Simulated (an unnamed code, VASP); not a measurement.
AgSn2SeI3 in VASP and in the unnamed code

The input INCAR:

```
PREC = Accurate
ENCUT = 600
EDIFF = 1E-7
ISMEAR = 0
SIGMA = 0.15
LREAL = F
LASPH = T
NELM = 60
ALGO = Normal
ISIF = 3
LWAVE = F
LCHARG = F
GGA = PE
IBRION = 2
NSW = 36
EDIFFG = -0.08
```

KPOINTS

```
regular mesh
0
Gamma
  3 3 1
```

File POSCAR:

```
AgSn2SeI3
1.0
    5.3321080400      0.0000000000      0.0000000000
   -2.6660540200      4.6177410100      0.0000000000
    0.0000000000      0.0000000000     11.5646348800
Ag Sn Se I
1 2 1 3
Direct
    0.6666666700      0.3333333300      0.5000000000
    0.0000000000      0.0000000000      0.3170316800
    0.0000000000      0.0000000000      0.6829683200
    0.6666666700      0.3333333300      0.0000000000
    0.6666666700      0.3333333300      0.1617393600
    0.6666666700      0.3333333300      0.8382606400
    0.0000000000      0.0000000000      0.5000000000
```

Input for the unnamed code:

```yaml
crystal:
  lattice:
    - [5.33210804, 0.0, 0.0]
    - [-2.66605402, 4.61774101, 0.0]
    - [0.0, 0.0, 11.56463488]
  atoms:
    - { symbol: Ag, position: [0.66666667, 0.33333333, 0.5] }
    - { symbol: Sn, position: [0.0, 0.0, 0.31703168] }
    - { symbol: Sn, position: [0.0, 0.0, 0.68296832] }
    - { symbol: Se, position: [0.66666667, 0.33333333, 0.0] }
    - { symbol: I, position: [0.66666667, 0.33333333, 0.16173936] }
    - { symbol: I, position: [0.66666667, 0.33333333, 0.83826064] }
    - { symbol: I, position: [0.0, 0.0, 0.5] }
basis:
  ecutwfc: 420
kpoints:
  mp_grid: { grid: [3, 3, 1] }
hamiltonian:
  xc: pbe
scf:
  occupations: { method: gaussian, width: 0.15 }
  lower_state_search: "off"
output:
  forces: true
  stress: true
  eigenvalues: true
relax:
  adjacent_minimum: "off"
  f_tol: 0.08
  max_steps: 16
  cell: { stress_tol: 0.8 }
```

Alike in both runs: task relaxation of cell and atoms; functional PBE; k mesh 3 × 3 × 1; occupations gaussian, width 0.15 eV; no spin polarisation.

```csv
,VASP,unnamed code
version,VASP 6.6.1,unnamed code
potentials or method,"VASP PAW PBE potentials, release 64 (Ag, Sn_d, Se, I), cutoff 600 eV","scalar-relativistic, plane waves, PAW"
valence electrons in the cell,66,114
```

|  | VASP | unnamed code | unnamed code less VASP |
| --- | --- | --- | --- |
| gap on the k mesh at the Fermi level, each at its own relaxed structure (eV) | 0.04 | 0.05 | +0.012 |
| relaxed volume (Å³/atom) | 47.22 | 42.92 | -4.301 |
| relaxed cell length with the largest relative difference (Å) | 12.870 | 15.909 | +3.0390 |

One of these differences is far larger than is usual between the two programs; its cause wasn't traced. VASP's potentials hold 66 valence electrons a cell and the unnamed code's 114, so a difference there can come from the potentials and not from the codes.

The k mesh is coarse, so the values compare programs but aren't converged. Neither program's run includes spin-orbit coupling. Noted on VASP's run: the volume moved by over 15 %.

How long it took:

- unnamed code: 117 s of wall time on 1 thread of an Arm Neoverse V1, started by `dft run input.yaml --threads 1 --pin off --max-ram 2560MiB --backend cpu --events-out ev --progress --plain --runs-dir out`.

Each run was timed once on a shared host, so it is rough. The unnamed code's time covers its whole relaxation, of 14 steps. The unnamed code was a development build. These times show the scale of the cost.
